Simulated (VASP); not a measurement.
# Li3H2 (P4_2/mnm) in VASP: single point with PBE

Aim: the single point of Li3H2 with PBE.

Program: VASP 6.6.1. These are calculated values, not measurements. Logs are shortened: lines on timing, memory, paths and dates and some standing lists are left out, and cuts for length are marked.

### Step 1. The cell of the first run

The structure is tetragonal, space group P4_2/mnm (No. 136). The conventional cell has a = 4.819 Å, b = 4.819 Å, c = 6.102 Å, α = 90.00°, β = 90.00°, γ = 90.00°. Li (site symmetry mmm) has 2 Li at 2.25 Å and 4 H at 2.41 Å within 3.0 Å. Within 2.4 Å of Li (site symmetry m2m) lie 2 H at 1.79 Å and 2 Li at 2.25 to 2.32 Å. Within 2.5 Å of H (site symmetry 2/m) lie 4 Li at 1.79 to 2.41 Å.

The cell was generated, and may not be a known phase.

### Step 2. Single point, PBE

INCAR reads:

```
SYSTEM = Li3H2
PREC = Accurate
ENCUT = 750
EDIFF = 1E-6
ISMEAR = 0
SIGMA = 0.2
LREAL = .False.
LASPH = .True.
NELM = 120
ALGO = Normal
ISIF = 2
LWAVE = .False.
LCHARG = .False.
GGA = PE
NBANDS = 22
GGA_COMPAT = .False.
```

KPOINTS reads:

```
regular mesh
0
Gamma
  3 3 4
  0 0 0
```

POSCAR reads:

```
Li3H2
1.0
    4.8194069179      0.0000000000      0.0000000000
    0.0000000000      4.8194069179      0.0000000000
    0.0000000000      0.0000000000      6.1022372674
Li H
6 4
Direct
    0.0000000000      0.0000000000      0.0000000000
    0.5000000000      0.5000000000      0.5000000000
    0.3297727120      0.3297727120      0.0000000000
    0.6702272880      0.6702272880      0.0000000000
    0.1702272880      0.8297727120      0.5000000000
    0.8297727120      0.1702272880      0.5000000000
    0.0000000000      0.5000000000      0.0000000000
    0.0000000000      0.5000000000      0.5000000000
    0.5000000000      0.0000000000      0.5000000000
    0.5000000000      0.0000000000      0.0000000000
```

Potentials or basis: VASP PAW PBE potentials, release 64 (Li_sv, H).

Started as:

```sh
$ cat potpaw_PBE.64/Li_sv/POTCAR potpaw_PBE.64/H/POTCAR > POTCAR
$ mpirun -np 1 vasp_std > vasp.out
```

OUTCAR:

```text
SYSTEM = Li3H2
   PREC = Accurate
   ENCUT = 750
   EDIFF = 1E-6
   ISMEAR = 0
   LREAL = .False.
   LASPH = .True.
   NELM = 120
   ISIF = 2
   GGA = PE

 ion  position               nearest neighbor table
   1  0.000  0.000  0.000-   3 2.25   4 2.25
   2  0.500  0.500  0.500-   5 2.25   6 2.25
   3  0.330  0.330  0.000-   1 2.25   4 2.32
   4  0.670  0.670  0.000-   1 2.25   3 2.32
   5  0.170  0.830  0.500-   2 2.25   6 2.32
   6  0.830  0.170  0.500-   2 2.25   5 2.32
   7  0.000  0.500  0.000-
   8  0.000  0.500  0.500-
   9  0.500  0.000  0.500-
  10  0.500  0.000  0.000-

  LATTYP: Found a simple tetragonal cell.
 ALAT       =     4.8194069179
 C/A-ratio  =     1.2661801278

  Lattice vectors:

 A1 = (   4.8194069179,   0.0000000000,   0.0000000000)
 A2 = (   0.0000000000,   4.8194069179,   0.0000000000)
 A3 = (   0.0000000000,   0.0000000000,   6.1022372674)

Analysis of symmetry for initial positions (statically):
=====================================================================
 Subroutine PRICEL returns:
 Original cell was already a primitive cell.

 Routine SETGRP: Setting up the symmetry group for a
 simple tetragonal supercell.

 Subroutine GETGRP returns: Found 16 space group operations
 (whereof  8 operations were pure point group operations)
 out of a pool of 16 trial point group operations.

The static configuration has the point symmetry D_2h.
 The point group associated with its full space group is D_4h.

Analysis of symmetry for dynamics (positions and initial velocities):
=====================================================================
 Subroutine PRICEL returns:
 Original cell was already a primitive cell.

 Routine SETGRP: Setting up the symmetry group for a
 simple tetragonal supercell.

 Subroutine GETGRP returns: Found 16 space group operations
 (whereof  8 operations were pure point group operations)
 out of a pool of 16 trial point group operations.

The dynamic configuration has the point symmetry D_2h.
 The point group associated with its full space group is D_4h.

 Subroutine INISYM returns: Found 16 space group operations
 (whereof  8 operations are pure point group operations),
 and found     1 'primitive' translations

----------------------------------------------------------------------------------------

                                     Primitive cell

  volume of cell :     141.7347

  direct lattice vectors                    reciprocal lattice vectors
     4.819406918  0.000000000  0.000000000     0.207494411  0.000000000  0.000000000
     0.000000000  4.819406918  0.000000000     0.000000000  0.207494411  0.000000000
     0.000000000  0.000000000  6.102237267     0.000000000  0.000000000  0.163874323

  length of vectors
     4.819406918  4.819406918  6.102237267     0.207494411  0.207494411  0.163874323

  position of ions in fractional coordinates (direct lattice)
     0.000000000  0.000000000  0.000000000
     0.500000000  0.500000000  0.500000000
     0.329772712  0.329772712  0.000000000
     0.670227288  0.670227288  0.000000000
     0.170227288  0.829772712  0.500000000
     0.829772712  0.170227288  0.500000000
     0.000000000  0.500000000  0.000000000
     0.000000000  0.500000000  0.500000000
     0.500000000  0.000000000  0.500000000
     0.500000000  0.000000000  0.000000000

  ion indices of the primitive-cell ions
   primitive index   ion index
                 1           1
                 2           2
                 3           3
                 4           4
                 5           5
                 6           6
                 7           7
                 8           8
                 9           9
                10          10

----------------------------------------------------------------------------------------

 KPOINTS: regular mesh

Automatic generation of k-mesh.
 Grid dimensions read from file:
 generate k-points for:    3    3    4

 Generating k-lattice:

  Cartesian coordinates                     Fractional coordinates (reciprocal lattice)
     0.069164804  0.000000000  0.000000000     0.333333333  0.000000000  0.000000000
     0.000000000  0.069164804  0.000000000     0.000000000  0.333333333  0.000000000
     0.000000000  0.000000000  0.040968581     0.000000000  0.000000000  0.250000000

  Length of vectors
     0.069164804  0.069164804  0.040968581

  Shift w.r.t. Gamma in fractional coordinates (k-lattice)
     0.000000000  0.000000000  0.000000000

 Subroutine IBZKPT returns following result:
 ===========================================

 Found      9 irreducible k-points:

 Following reciprocal coordinates:
            Coordinates               Weight
  0.000000  0.000000  0.000000      1.000000
  0.333333  0.000000  0.000000      4.000000
  0.333333  0.333333  0.000000      4.000000
  0.000000  0.000000  0.250000      2.000000
  0.333333  0.000000  0.250000      8.000000
  0.333333  0.333333  0.250000      8.000000
  0.000000  0.000000  0.500000      1.000000
  0.333333  0.000000  0.500000      4.000000
  0.333333  0.333333  0.500000      4.000000
   k-points           NKPTS =      9   k-points in BZ     NKDIM =      9   number of bands    NBANDS=     22
   number of dos      NEDOS =    301   number of ions     NIONS =     10
   total plane-waves  NPLWV = 129024
   dimension x,y,z NGX =    48 NGY =   48 NGZ =   56
   dimension x,y,z NGXF=    96 NGYF=   96 NGZF=  112
   ions per type =               6   4
   NGX,Y,Z   is equivalent  to a cutoff of  16.56, 16.56, 15.26 a.u.
   NGXF,Y,Z  is equivalent  to a cutoff of  33.12, 33.12, 30.51 a.u.
 SYSTEM =  Li3H2
   PREC   = accura    normal or accurate (medium, high low for compatibility)
   ISTART =      0    job   : 0-new  1-cont  2-samecut
   ICHARG =      2    charge: 1-file 2-atom 10-const
   ISPIN  =      1    spin polarized calculation?
   LNONCOLLINEAR =      F non collinear calculations
   LSORBIT =      F    spin-orbit coupling
   LASPH  =      T    aspherical Exc in radial PAW
   ENCUT  =  750.0 eV  55.12 Ry    7.42 a.u.  10.76 10.76 13.63*2*pi/ulx,y,z
   NELM   =    120;   NELMIN=  2; NELMDL= -5     # of ELM steps
   EDIFF  = 0.1E-05   stopping-criterion for ELM
   LREAL  =      F    real-space projection
   EDIFFG = 0.1E-04   stopping-criterion for IOM
   NSW    =      0    number of steps for IOM
   IBRION =     -1    ionic relax: 0-MD 1-quasi-New 2-CG
   NFREE  =      0    steps in history (QN), initial steepest desc. (CG)
   ISIF   =      2    stress and relaxation
   ISYM   =      2    0-nonsym 1-usesym 2-fastsym
   POTIM  = 0.5000    time-step for ionic-motion
   TEBEG  =    0.0;   TEEND  =   0.0 temperature during run
   PSTRESS=    0.0 pullay stress
   NELECT =      22.0000    total number of electrons
   NUPDOWN=      -1.0000    fix difference up-down
   EMIN   =  10.00;   EMAX   =-10.00  energy-range for DOS
   EFERMI =   0.00;   METHOD = LEGACY
   ISMEAR =     0;   SIGMA  =   0.20  broadening in eV -4-tet -1-fermi 0-gaus
   EFERMI_NEDOS =   21; number of points for ismear=-14 and -15
   IALGO  =     38    algorithm
   IMIX   =      4    mixing-type and parameters
     AMIX     =   0.40;   BMIX     =  1.00
     AMIX_MAG =   1.60;   BMIX_MAG =  1.00
  volume/ion in A,a.u.               =      14.17        95.65
  Fermi-wavevector in a.u.,A,eV,Ry     =   0.879813  1.662605 10.531870  0.774071
  Thomas-Fermi vector in A             =   2.000088
   LORBIT       =      0    0 simple, 1 ext, 2 COOP (PROOUT), +10 PAW based schemes
   GGA     = PE    functional components
   LHFCALC =     F    Hartree Fock is set to
   AEXX    =    0.0000 exact exchange contribution
   IVDW    =     0    specifies the selected vdW correction
   LEPSILON=     F    determine dielectric tensor
   LRPA    =     F    only Hartree local field effects (RPA)
 non-spin polarized calculation
 Gauss-broadening in eV      SIGMA  =   0.20
  energy-cutoff  :      750.00
  volume of cell :      141.73
 maximum number of plane-waves:      6679
 NGX is ok and might be reduce to    48

 number of electron      21.9999998 magnetization

 Free energy of the ion-electron system (eV)
  ---------------------------------------------------
  ext. energy  EPLUGINS =         0.00000000
  ---------------------------------------------------
  free energy    TOTEN  =       -22.76786318 eV

  energy without entropy =      -22.69841516  energy(sigma->0) =      -22.73313917

 E-fermi :   0.7243     XC(G=0):  -7.0525

 val. band max:        0.7231500811   @ k =   0.3333   0.3333   0.5000
 cond. band min:       0.8340177372   @ k =   0.3333   0.0000   0.2500
 fundamental gap:      0.1108676561
 Fermi energy:         0.7243374684

 k-point     1 :       0.0000    0.0000    0.0000
  band No.  band energies     occupation
      1     -47.1619      2.00000
      2     -47.1614      2.00000
      3     -46.4309      2.00000
      4     -46.4305      2.00000
      5     -46.3840      2.00000
      6     -46.3840      2.00000
[... 14 lines left out ...]
     21       6.1404      0.00000
     22       6.8061      0.00000

 k-point     2 :       0.3333    0.0000    0.0000
  band No.  band energies     occupation
      1     -47.1616      2.00000
      2     -47.1613      2.00000
      3     -46.4324      2.00000
      4     -46.4322      2.00000
      5     -46.3826      2.00000
      6     -46.3826      2.00000
[... 14 lines left out ...]
     21       6.5871      0.00000
     22       6.6632      0.00000
[... 148 lines left out ...]
     21       6.8199      0.00000
     22       6.8199      0.00000

 k-point     9 :       0.3333    0.3333    0.5000
  band No.  band energies     occupation
      1     -47.1615      2.00000
      2     -47.1614      2.00000
      3     -46.4318      2.00000
      4     -46.4297      2.00000
      5     -46.3851      2.00000
      6     -46.3831      2.00000
[... 14 lines left out ...]
     21       7.4340      0.00000
     22       7.5566      0.00000

------------------------ aborting loop because EDIFF is reached ----------------------------------------

  FORCE on cell =-STRESS in cart. coord.  units (eV):
  Direction    XX          YY          ZZ          XY          YZ          ZX
  --------------------------------------------------------------------------------------
  -------------------------------------------------------------------------------------
  Total       -0.1422841     -0.1422841      0.1736297     -0.0000000      0.0000000      0.0000000
  in kB       -1.6083874     -1.6083874      1.9627204     -0.0000000      0.0000000      0.0000000
  external PRESSURE =      -0.4180181 kB  Pullay stress =       0.0000000 kB

 VOLUME and BASIS-vectors are now :
 -----------------------------------------------------------------------------
  energy-cutoff  :      750.00
  volume of cell :      141.73
      direct lattice vectors                 reciprocal lattice vectors
     4.819406918  0.000000000  0.000000000     0.207494411  0.000000000  0.000000000
     0.000000000  4.819406918  0.000000000     0.000000000  0.207494411  0.000000000
     0.000000000  0.000000000  6.102237267     0.000000000  0.000000000  0.163874323

 POSITION                                       TOTAL-FORCE (eV/Angst)
 -----------------------------------------------------------------------------------
      0.00000      0.00000      0.00000         0.000000      0.000000     -0.000000
      2.40970      2.40970      3.05112         0.000000      0.000000     -0.000000
      1.58931      1.58931      0.00000         0.010157      0.010157     -0.000000
      3.23010      3.23010      0.00000        -0.010157     -0.010157      0.000000
      0.82039      3.99901      3.05112        -0.010157      0.010157     -0.000000
      3.99901      0.82039      3.05112         0.010157     -0.010157      0.000000
      0.00000      2.40970      0.00000         0.000000      0.000000     -0.000000
      0.00000      2.40970      3.05112         0.000000      0.000000     -0.000000
      2.40970      0.00000      3.05112         0.000000      0.000000     -0.000000
      2.40970      0.00000      0.00000         0.000000      0.000000     -0.000000
 -----------------------------------------------------------------------------------
    total drift:                                0.000000      0.000000      0.000000

  FREE ENERGIE OF THE ION-ELECTRON SYSTEM (eV)
  ---------------------------------------------------
  free  energy   TOTEN  =       -22.7678631823 eV

  energy  without entropy=      -22.6984151613  energy(sigma->0) =      -22.73313917
```

Run time: 72 s. Hardware: 1 thread of Intel Xeon 8481C, shared host; peak memory 0.31 GiB.

What came out:

| Quantity | Value |
| --- | --- |
| Free energy | -22.7679 eV |
| Pressure | 0.0 GPa |
| Largest force | 0.014 eV/Å |
| Band gap on the k mesh | zero (bands 11 and 12 overlap by 1.25 eV) |

Forces on the atoms (eV/Å):
```
Li   0.000  0.000  0.000
Li   0.000  0.000  0.000
Li   0.010  0.010  0.000
Li  -0.010 -0.010  0.000
Li  -0.010  0.010  0.000
Li   0.010 -0.010  0.000
H    0.000  0.000  0.000
H    0.000  0.000  0.000
H    0.000  0.000  0.000
H    0.000  0.000  0.000
```

Stress tensor (GPa, compression positive):
```
-0.16  0.00  0.00
 0.00 -0.16  0.00
 0.00  0.00  0.20
```

Levels at points of the mesh, in eV from the Fermi level:
```tsv
k point	band 8	band 9	band 10	band 11	band 12	band 13	band 14	band 15
(0.00, 0.00, 0.00)	-3.54	-3.39	-2.36	-1.21	1.27	1.33	1.33	2.62
(0.00, 0.00, 0.50)	-4.87	-3.02	-3.02	1.13	1.13	2.05	2.05	2.19
```

Caveat: the k points lie up to 0.43 Å⁻¹ apart, too coarse for converged energies and pressures of a metal.

The gap in the log of VASP goes by the Fermi energy; the results here count the filled bands.